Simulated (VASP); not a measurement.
A run of VASP 6.6.1 is set up as follows.

File POSCAR:

```
BAs
1.0
    0.0000000000      2.3134154542      2.3134154542
    2.3134154542      0.0000000000      2.3134154542
    2.3134154542      2.3134154542      0.0000000000
B As
1 1
Direct
    0.0000000000      0.0000000000      0.0000000000
    0.2500000000      0.2500000000      0.2500000000
```

File INCAR.step1:

```
SYSTEM = BAs
PREC = Accurate ; ENCUT = 550
ISMEAR = 0 ; SIGMA = 0.02
LREAL = .FALSE. ; LASPH = .TRUE.
NELM = 120 ; NBANDS = 11
GGA = PE ; ALGO = Normal
EDIFF = 1E-5 ; LWAVE = .TRUE.
LCHARG = .FALSE. ; GGA_COMPAT = .FALSE.
```

Contents of INCAR.step2:

```
SYSTEM = BAs
PREC = Accurate ; ENCUT = 550
EDIFF = 1E-6 ; ISMEAR = 0
SIGMA = 0.02 ; LREAL = .FALSE.
LASPH = .TRUE. ; NELM = 120
ALGO = Normal ; ISIF = 2
LWAVE = .FALSE. ; LCHARG = .FALSE.
METAGGA = R2SCAN ; LMIXTAU = .TRUE.
LUSE_VDW = .TRUE. ; IVDW_NL = 2
BPARAM = 11.95 ; CPARAM = 0.0093
NBANDS = 11 ; ISTART = 1
GGA_COMPAT = .FALSE.
```

KPOINTS

```
Automatic mesh
0
G
  10 10 10
  0 0 0
```

Potentials or basis: VASP PAW PBE potentials, release 64 (B, As).

Command:

```bash
$ cat potpaw_PBE.64/B/POTCAR potpaw_PBE.64/As/POTCAR > POTCAR
$ cp INCAR.step1 INCAR
$ mpirun -np 1 vasp_std > vasp.out
$ cp INCAR.step2 INCAR
$ mpirun -np 1 vasp_std > vasp.out
```

Problem. Estimate the band gap on the k mesh.

Solution. 1.23 eV (least direct gap 3.55 eV).

Problem. Predict the pressure.

Solution. 17.2 GPa.

Caveat: the cell stands under pressure; the PAW data sets were made with another functional, which shifts forces and pressure a little. r2SCAN opens gaps a little over a GGA but as a rule still falls short of measured ones.

The VASP run behind this (2 atoms in its input) took 2.4 min (wall time) on one MPI rank of Intel Xeon (Emerald Rapids). The host was shared, so the time is rough.
